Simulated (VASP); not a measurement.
Wanted: the native input for a VASP 6.6.1 run.

| Quantity | Value |
| --- | --- |
| Task | single point |
| Functional | LDA |
| Potentials or basis | VASP PAW LDA potentials, release 64 (Fe_sv, O_h) |
| Cutoff | 1340 eV |
| k mesh | 5 × 5 × 5 |
| Occupations | gaussian, width 0.05 eV |
| Spin | collinear spin, antiferromagnetic start |
| Starting moments | [3.57, -3.57, 0.0, 0.0] μB |
| Hubbard terms | Fe d U = 3.0 eV |
| Dipole correction | no |
| Further INCAR settings | ALGO = Normal; EDIFF = 1e-06; NBANDS = 34 |

The structure of FeO lies in POSCAR:

```
FeO
1.0
    3.5023808100      0.0000000000      0.0000000000
    0.0000000000      3.5023808100      0.0000000000
    0.0000000000      0.0000000000      4.3604723100
Fe O
2 2
Direct
    0.0000000000      0.5000000000      0.0000000000
    0.5000000000      0.0000000000      0.5000000000
    0.0000000000      0.0000000000      0.2500000000
    0.0000000000      0.0000000000      0.7500000000
```

These files were run (other wordings do the same):

INCAR

```
SYSTEM = FeO
PREC = Accurate
ENCUT = 1340
EDIFF = 1E-6
ISMEAR = 0
SIGMA = 0.05
LREAL = .FALSE.
LASPH = .TRUE.
NELM = 200
ALGO = Normal
ISIF = 2
LWAVE = .FALSE.
LCHARG = .TRUE.
ISPIN = 2
MAGMOM = 3.57 -3.57 0 0
LORBIT = 11
LMAXMIX = 4
LDAU = .TRUE.
LDAUTYPE = 2
LDAUL = 2 -1
LDAUU = 3 0
LDAUJ = 0 0
LDAUPRINT = 1
LELF = .TRUE.
LVHAR = .TRUE.
NBANDS = 34
GGA_COMPAT = .FALSE.
```

KPOINTS

```
regular mesh
0
G
  5 5 5
  0 0 0
```

Potentials or basis: VASP PAW LDA potentials, release 64 (Fe_sv, O_h).

Launch:

```console
$ cat potpaw_LDA.64/Fe_sv/POTCAR potpaw_LDA.64/O_h/POTCAR > POTCAR
$ mpirun -np 1 vasp_std > vasp.out
```

Results of the run:

The pressure is -11.8 GPa and the band gap on the k mesh is zero (filled and empty bands overlap). The net moment is 0.00 μB per cell. The site moments are Fe +3.39, -3.39; O +0.00 μB and the valence electrons inside the program's atomic spheres are Fe 13.59; O 3.33.

Caveat: the stress differs along the axes, from -29 to 23 GPa.

Run time: 3.4 min on 1 thread of Intel(R) Xeon(R) 6975P-C (Granite Rapids) (shared host), peak memory 0.37 GiB.
